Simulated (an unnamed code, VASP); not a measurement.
## One calculation of Hf4F3, two programs

```xyz
7
Lattice="4.8780 0.0000 0.0000 0.0000 4.8780 0.0000 0.0000 0.0000 5.1256" Properties=species:S:1:pos:R:3 pbc="T T T"
Hf    1.3398    1.3398    1.5429
Hf    3.5382    3.5382    1.5429
Hf    3.5382    1.3398    3.5828
Hf    1.3398    3.5382    3.5828
F     0.0000    0.0000    0.0000
F     0.0000    0.0000    2.5628
F     2.4390    2.4390    0.0000
```

Change from the starting cell: species swapped into the Ti4H3 type (P-42m, No. 111).

Alike in both runs: functional PBE; k mesh 4 × 4 × 3; occupations gaussian, width 0.2 eV; no spin polarisation.

The unnamed code relaxed the structure, and its values are those at the end. VASP's run is a single point on that final structure, the one shown.

```csv
,VASP,unnamed code
version,VASP 6.6.1,unnamed code
potentials or method,"VASP PAW PBE potentials, release 64 (Hf_pv, F)","scalar-relativistic, plane waves, PAW"
plane-wave cutoff (eV),520,420
valence electrons in the cell,61,125
```

```tsv
	VASP	unnamed code	unnamed code less VASP
gap on the k mesh at the Fermi level (eV)	none	none	-
pressure (GPa)	-1.0	0.6	+1.58
rms of the force components (eV/Å)	0.018	0.007	-0.0111
```

A gap of «none» marks a metal or a gap that the smearing closes. The functional is the same, so the differences come from potentials, cutoffs and numerics. VASP's potentials hold 61 valence electrons a cell and the unnamed code's 125, so a difference there can come from the potentials and not from the codes.

The k mesh is coarse, so the values compare programs but aren't converged. Spin-orbit coupling is off throughout.

Run times:

|  | unnamed code | VASP |
| --- | --- | --- |
| wall time | 25 s | not given |
| run on | 1 thread | 1 core |
| processor | AMD EPYC 9R45 (Zen 5) | Intel Xeon 6975P-C (Granite Rapids) |
| launch command | `dft run input.yaml --threads 1 --pin off --max-ram 2560MiB --backend cpu --events-out ev --progress --plain --runs-dir out` | `mpirun -np 1 vasp_std > vasp.out` |

Each run was timed once on a shared host, so it is rough. The unnamed code's time covers its whole relaxation, of 7 steps. The unnamed code was a development build.
